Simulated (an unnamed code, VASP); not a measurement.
LiC2: VASP beside the unnamed code

INCAR

```
PREC = Accurate ; ENCUT = 600
EDIFF = 1E-7 ; ISMEAR = 0
SIGMA = 0.1 ; LREAL = F
LASPH = T ; NELM = 100
ALGO = Normal ; ISIF = 3
LWAVE = F ; LCHARG = F
GGA = PE ; IBRION = 2
NSW = 90 ; EDIFFG = -0.04
```

KPOINTS

```
Automatic mesh
0
Gamma
  4 4 6
```

The input POSCAR:

```
LiC2
1.0
    2.0749004200     -4.4253322100      0.0000000000
    2.0749004200      4.4253322100      0.0000000000
    0.0000000000      0.0000000000      2.9491075300
Li C
2 4
Direct
    0.0000000000      0.5000000000      0.0000000000
    0.5000000000      0.0000000000      0.0000000000
    0.1019200500      0.3216338200      0.5000000000
    0.8980799500      0.6783661800      0.5000000000
    0.3216338200      0.1019200500      0.5000000000
    0.6783661800      0.8980799500      0.5000000000
```

Input for the unnamed code:

```yaml
crystal:
  lattice:
    - [2.07490042, -4.42533221, 0.0]
    - [2.07490042, 4.42533221, 0.0]
    - [0.0, 0.0, 2.94910753]
  atoms:
    - { symbol: Li, position: [0.0, 0.5, 0.0] }
    - { symbol: Li, position: [0.5, 0.0, 0.0] }
    - { symbol: C, position: [0.10192005, 0.32163382, 0.5] }
    - { symbol: C, position: [0.89807995, 0.67836618, 0.5] }
    - { symbol: C, position: [0.32163382, 0.10192005, 0.5] }
    - { symbol: C, position: [0.67836618, 0.89807995, 0.5] }
basis:
  ecutwfc: 420
kpoints:
  mp_grid: { grid: [4, 4, 6] }
hamiltonian:
  xc: pbe
scf:
  occupations: { method: gaussian, width: 0.1 }
  lower_state_search: "off"
output:
  forces: true
  stress: true
  eigenvalues: true
relax:
  adjacent_minimum: "off"
  f_tol: 0.04
  max_steps: 70
  cell: { stress_tol: 0.4 }
```

Alike in both runs: task relaxation of cell and atoms; functional PBE; k mesh 4 × 4 × 6; occupations gaussian, width 0.1 eV; no spin polarisation.

|  | VASP | unnamed code |
| --- | --- | --- |
| version | VASP 6.6.1 | unnamed code |
| potentials or method | VASP PAW PBE potentials, release 64 (Li_sv, C) | scalar-relativistic, plane waves, PAW |
| plane-wave cutoff (eV) | 600 | 420 |
| valence electrons in the cell | 22 | 22 |

```csv
,VASP,unnamed code,unnamed code less VASP
relaxed volume (Å³/atom),13.21,13.91,+0.694
relaxed length of the cell vector where the two differ most in proportion (Å),3.218,2.640,-0.5774
```

One of these differences is far larger than is usual between the two programs; its cause wasn't traced.

Noted on VASP's run: the cutoff is under 1.25 times that of the potentials, so the pressure is a little rough; the volume moved by over 15 %.

Run times:

- unnamed code: 76 s of wall time on 1 thread of an Arm Neoverse V1, started by `dft run input.yaml --threads 1 --pin off --max-ram 2560MiB --backend cpu --events-out ev --progress --plain --runs-dir out`.

Each run was timed once on a shared host, so it is rough. The unnamed code's time covers its whole relaxation, of 32 steps. The unnamed code was a development build. These times show the scale of the cost.
